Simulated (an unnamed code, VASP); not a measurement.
# BiO5: VASP beside the unnamed code

File INCAR:

```
ALGO     = Normal         # electronic algorithm
EDIFF    = 1E-7           # SCF threshold, eV
EDIFFG   = -0.08          # ionic threshold
ENCUT    = 1340           # plane-wave cutoff, eV
GGA      = PE             # functional
GGA_COMPAT= F            
IBRION   = 2              # ionic algorithm
ISIF     = 3              # what is computed and relaxed
ISMEAR   = 0              # smearing method
LASPH    = T              # aspherical terms in the spheres
LCHARG   = F              # write CHGCAR
LREAL    = F              # projectors in reciprocal space
LWAVE    = F              # write WAVECAR
NELM     = 120            # most SCF steps
NELMIN   = 4            
NSW      = 36             # ionic steps
PREC     = Accurate       # precision mode
SIGMA    = 0.2            # smearing width, eV
```

The input KPOINTS:

```
k-points
0
Gamma
  5 5 3
```

File POSCAR:

```
BiO5
1.0
    4.2048515500      0.0000000000      0.0000000000
   -2.1024257800      3.6415082700      0.0000000000
    0.0000000000      0.0000000000      5.5140222500
Bi O
1 5
Direct
    0.0000000000      0.0000000000      0.5000000000
    0.5000000000      0.0000000000      0.5000000000
    0.0000000000      0.5000000000      0.5000000000
    0.5000000000      0.5000000000      0.5000000000
    0.3333333300      0.6666666700      0.0000000000
    0.6666666700      0.3333333300      0.0000000000
```

Input for the unnamed code:

```yaml
crystal:
  lattice:
    - [4.20485155, 0.0, 0.0]
    - [-2.10242578, 3.64150827, 0.0]
    - [0.0, 0.0, 5.51402225]
  atoms:
    - { symbol: Bi, position: [0.0, 0.0, 0.5] }
    - { symbol: O, position: [0.5, 0.0, 0.5] }
    - { symbol: O, position: [0.0, 0.5, 0.5] }
    - { symbol: O, position: [0.5, 0.5, 0.5] }
    - { symbol: O, position: [0.33333333, 0.66666667, 0.0] }
    - { symbol: O, position: [0.66666667, 0.33333333, 0.0] }
basis:
  ecutwfc: 420
kpoints:
  mp_grid: { grid: [5, 5, 3] }
hamiltonian:
  xc: pbe
scf:
  occupations: { method: gaussian, width: 0.2 }
  lower_state_search: "off"
output:
  forces: true
  stress: true
  eigenvalues: true
relax:
  adjacent_minimum: "off"
  f_tol: 0.08
  max_steps: 16
  cell: { stress_tol: 0.8 }
```

Alike in both runs: task relaxation of cell and atoms; functional PBE; k mesh 5 × 5 × 3; occupations gaussian, width 0.2 eV; no spin polarisation.

|  | VASP | unnamed code |
| --- | --- | --- |
| version | VASP 6.6.1 | unnamed code |
| potentials or method | VASP PAW PBE potentials, release 64 (Bi_d, O_h) | scalar-relativistic, plane waves, PAW |
| plane-wave cutoff (eV) | 1340 | 420 |
| valence electrons in the cell | 45 | 45 |

|  | VASP | unnamed code | unnamed code less VASP |
| --- | --- | --- | --- |
| gap on the k mesh at the Fermi level, each at its own relaxed structure (eV) | none | none | - |
| relaxed volume (Å³/atom) | 17.17 | 17.01 | -0.161 |
| relaxed length of the cell vector where the two differ most in proportion (Å) | 6.143 | 6.088 | -0.0545 |

A gap of «none» marks a metal or a gap that the smearing closes.

The k mesh is coarse, so the values compare programs but aren't converged. Neither program's run includes spin-orbit coupling. Noted on VASP's run: the volume moved by over 15 %.

How long it took:

- unnamed code: 19 s of wall time on 1 thread of an AMD EPYC 7R43 (Zen 3), started by `dft run input.yaml --threads 1 --pin off --max-ram 2560MiB --backend cpu --events-out ev --progress --plain --runs-dir out`.

Each time is that of a single run on a host shared with other jobs, which can slow it. The unnamed code's time covers its whole relaxation, of 8 steps. The unnamed code was a development build. These times show the scale of the cost.
